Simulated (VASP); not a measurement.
A run of VASP 6.6.1 is set up as follows.

Contents of INCAR:

```
PREC = Accurate
ENCUT = 400
EDIFF = 1E-6
ISMEAR = 0
SIGMA = 0.03
LREAL = F
LASPH = T
NELM = 120
ALGO = Normal
ISIF = 2
LWAVE = F
LCHARG = F
LDIPOL = T
IDIPOL = 3
DIPOL = 0.5 0.5 0.500
GGA = PS
NBANDS = 66
GGA_COMPAT = F
NELMDL = -8
```

File KPOINTS:

```
Automatic mesh
0
Gamma
  6 4 1
```

POSCAR

```
InAs
1.0
    4.2977397738      0.0000000000      0.0000000000
    0.0000000000      7.0490965449      0.0000000000
    0.0000000000      0.0000000000     22.6845471919
In As
6 6
Direct
    0.5000000000     -0.0513230290      0.3350267287
    0.0000000000      0.5235887948      0.3577424705
    0.0000000000      0.0116651512      0.4754942578
    0.5000000000      0.5116638820      0.5245067600
    0.5000000000      0.0235852221      0.6422593490
    1.0000000000      0.4486754103      0.6649750051
    0.5000000000      0.6103723550      0.2950822886
    0.0000000000      0.1394636863      0.3644288025
    0.0000000000      0.6352393678      0.4698529208
    0.5000000000      0.1352383446      0.5301487683
    0.5000000000      0.6394602547      0.6355721657
    1.0000000000      0.1103705602      0.7049193360
```

Potentials or basis: VASP PAW PBE potentials, release 64 (In_d, As).

Command:

```bash
$ cat potpaw_PBE.64/In_d/POTCAR potpaw_PBE.64/As/POTCAR > POTCAR
$ mpirun -np 1 vasp_std > vasp.out
```

Problem. What does it give for the largest force?

Solution. 0.019 eV/Å.

Problem. What does it give for the band gap on the k mesh?

Solution. 0.59 eV, direct.

Forces on the atoms (eV/Å):
```
In   0.000 -0.001 -0.002
In   0.000 -0.002  0.000
In   0.000  0.000  0.002
In   0.000  0.000 -0.002
In   0.000 -0.002  0.000
In   0.000 -0.001  0.002
As   0.000 -0.007 -0.017
As   0.000  0.014 -0.003
As   0.000 -0.002  0.001
As   0.000 -0.002 -0.001
As   0.000  0.014  0.003
As   0.000 -0.007  0.017
```

Caveat: the PAW data sets were made with another functional, which shifts forces and pressure a little; spin-orbit coupling is left out, which moves the levels of the heavy elements.

Time and hardware: the PBEsol single point behind this (12 atoms in its input) took 10 min of wall time on one MPI rank of Intel Xeon Platinum 8375C (Ice Lake). The host was shared with other jobs, which can slow a run.
